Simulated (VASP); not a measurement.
Set up this calculation in VASP 6.6.1, as the native input.

- Task: single point
- Functional: r2SCAN
- Potentials or basis: VASP PAW PBE potentials, release 64 (Zr_sv, O)
- Cutoff: 660 eV
- k mesh: 8 × 8 × 8
- Occupations: gaussian, width 0.05 eV
- Spin: no spin polarisation
- Dipole correction: no
- Further INCAR settings: ALGO = Normal; EDIFF = 1e-06; NBANDS = 19

Crystal: ZrO2.

```
Zr O
1.0
     0.00000    2.50655    2.46838
     2.50655    0.00000    2.46838
     2.50655    2.50655    0.00000
Zr O
1 2
Direct
  0.00000 0.00000 0.00000
  0.25000 0.25000 0.25000
  0.75000 0.75000 0.75000
```

This cell differs from its parent crystal: strain -0.015 along x and y, -0.030 along z.

These files were run (other wordings do the same):

POSCAR

```
ZrO2
1.0
    0.0000000000      2.5065472188      2.4683764489
    2.5065472188      0.0000000000      2.4683764489
    2.5065472188      2.5065472188      0.0000000000
Zr O
1 2
Direct
    0.0000000000      0.0000000000      0.0000000000
    0.2500000000      0.2500000000      0.2500000000
    0.7500000000      0.7500000000      0.7500000000
```

INCAR.step1

```
SYSTEM = ZrO2
ALGO = Normal
EDIFF = 1E-5
ENCUT = 660
GGA = PE
GGA_COMPAT = .FALSE.
ISMEAR = 0
LASPH = .TRUE.
LCHARG = .FALSE.
LREAL = .FALSE.
LWAVE = .TRUE.
NBANDS = 19
NELM = 120
PREC = Accurate
SIGMA = 0.05
```

INCAR.step2

```
SYSTEM = ZrO2
ALGO = Normal
EDIFF = 1E-6
ENCUT = 660
GGA_COMPAT = .FALSE.
ISIF = 2
ISMEAR = 0
ISTART = 1
LASPH = .TRUE.
LCHARG = .FALSE.
LMIXTAU = .TRUE.
LREAL = .FALSE.
LWAVE = .FALSE.
METAGGA = R2SCAN
NBANDS = 19
NELM = 120
PREC = Accurate
SIGMA = 0.05
```

KPOINTS

```
k-points
0
G
  8 8 8
  0 0 0
```

Potentials or basis: VASP PAW PBE potentials, release 64 (Zr_sv, O).

Command:

```bash
$ cat potpaw_PBE.64/Zr_sv/POTCAR potpaw_PBE.64/O/POTCAR > POTCAR
$ cp INCAR.step1 INCAR
$ mpirun -np 1 vasp_std > vasp.out
$ cp INCAR.step2 INCAR
$ mpirun -np 1 vasp_std > vasp.out
```

It gave:

| Quantity | Value |
| --- | --- |
| Pressure | 17.8 GPa |
| Band gap on the k mesh | 3.85 eV, indirect (least direct gap 4.40 eV) |

Caveat: the cell differs from its parent crystal (strain -0.015 along x and y, -0.030 along z); the PAW data sets were made with another functional, which shifts forces and pressure a little.

Run time: 3.4 min on 1 thread of AMD EPYC 7R13 Processor (Zen 3) (shared host), peak memory 0.17 GiB.
